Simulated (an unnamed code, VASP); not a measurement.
# One calculation of ZnS, two programs

Contents of INCAR:

```
ALGO = Normal
EDIFF = 1E-7
ENCUT = 520
GGA = PE
ISIF = 2
ISMEAR = -1
LASPH = True
LCHARG = True
LELF = True
LREAL = False
LVHAR = True
LWAVE = False
NBANDS = 66
NELM = 80
PREC = Accurate
SIGMA = 0.02
```

The input KPOINTS:

```
k-points
0
Gamma
  12 12 2
```

File POSCAR:

```
ZnS
1.0
    3.8084327919      0.0000000000      0.0000000000
   -1.9042163959      3.2981995464      0.0000000000
    0.0000000000      0.0000000000     18.6880104961
Zn S
6 6
Direct
    0.3333333333      0.6666666667      0.8332733122
    0.6666666667      0.3333333333      0.3332733122
    0.6666666667      0.3333333333      0.6668148654
    0.3333333333      0.6666666667      0.1668148654
    0.0000000000      0.0000000000      0.5000312016
    0.0000000000      0.0000000000      1.0000312016
    0.3333333333      0.6666666667      0.9581258908
    0.6666666667      0.3333333333      0.4581258908
    0.6666666667      0.3333333333      0.7916458914
    0.3333333333      0.6666666667      0.2916458914
    0.0000000000      0.0000000000      0.6251098285
    0.0000000000      0.0000000000      0.1251098285
```

Input for the unnamed code:

```yaml
crystal:
  lattice:
    - [3.8084327919, 0.0, 0.0]
    - [-1.9042163959, 3.2981995464, 0.0]
    - [0.0, 0.0, 18.6880104961]
  atoms:
    - { symbol: Zn, position: [0.3333333333, 0.6666666667, 0.8332733122] }
    - { symbol: Zn, position: [0.6666666667, 0.3333333333, 0.3332733122] }
    - { symbol: Zn, position: [0.6666666667, 0.3333333333, 0.6668148654] }
    - { symbol: Zn, position: [0.3333333333, 0.6666666667, 0.1668148654] }
    - { symbol: Zn, position: [0.0, 0.0, 0.5000312016] }
    - { symbol: Zn, position: [0.0, 0.0, 1.0000312016] }
    - { symbol: S, position: [0.3333333333, 0.6666666667, 0.9581258908] }
    - { symbol: S, position: [0.6666666667, 0.3333333333, 0.4581258908] }
    - { symbol: S, position: [0.6666666667, 0.3333333333, 0.7916458914] }
    - { symbol: S, position: [0.3333333333, 0.6666666667, 0.2916458914] }
    - { symbol: S, position: [0.0, 0.0, 0.6251098285] }
    - { symbol: S, position: [0.0, 0.0, 0.1251098285] }
kpoints:
  mp_grid: { grid: [12, 12, 2] }
  band_path:
    path:
      - [[0.0, 0.0, 0.0], [0.5, 4.08669252416e-17, -1.814560710229e-18], [0.3333333333333, 0.3333333333333, -1.209707140163e-18], [0.0, 0.0, 0.0], [-7.076834287049e-36, 4.469708397836e-36, 0.5], [0.5, 4.088576711317e-17, 0.5], [0.3333333333333, 0.3333333333333, 0.5], [-7.076834287049e-36, 4.469708397836e-36, 0.5]]
      - [[0.5, 4.088576711317e-17, 0.5], [0.5, 4.08669252416e-17, -1.814560710229e-18]]
      - [[0.3333333333333, 0.3333333333333, 0.5], [0.3333333333333, 0.3333333333333, -1.209707140163e-18]]
    npoints: 10
hamiltonian:
  xc: pbe
scf:
  occupations: { method: fermi_dirac, width: 0.02 }
  n_extra_bands: 7
output:
  forces: true
  stress: true
  eigenvalues: true
```

Alike in both runs: task single point; functional PBE; k mesh 12 × 12 × 2; occupations fermi-dirac, width 0.02 eV; no spin polarisation.

|  | VASP | unnamed code |
| --- | --- | --- |
| version | VASP 6.6.1 | unnamed code |
| potentials or method | VASP PAW PBE potentials, release 64 (Zn, S) | plane waves, PAW |
| plane-wave cutoff (eV) | 520 | 420 |
| valence electrons in the cell | 108 | 108 |

The unnamed code gave:

* gap on the k mesh at the Fermi level (eV): 2.17
* pressure (GPa): 2.3

Question: What did VASP give for the same quantities?

Answer: gap on the k mesh at the Fermi level (eV): 2.17; pressure (GPa): 2.4.

Cost of the runs:

|  | unnamed code | VASP |
| --- | --- | --- |
| wall time | 5.2 s | not given |
| run on | 2 threads | 1 core |
| processor | AMD EPYC 7R13 (Zen 3) | Intel Xeon Platinum 8259CL (Skylake/Cascade Lake) |
| GPUs | 1 NVIDIA H100 GPU | none |
| launch command | not recorded | `mpirun -np 1 vasp_std > vasp.out` |

Each time is that of a single run on a host shared with other jobs, which can slow it. A time includes anything else that the run computed. The unnamed code was a development build.
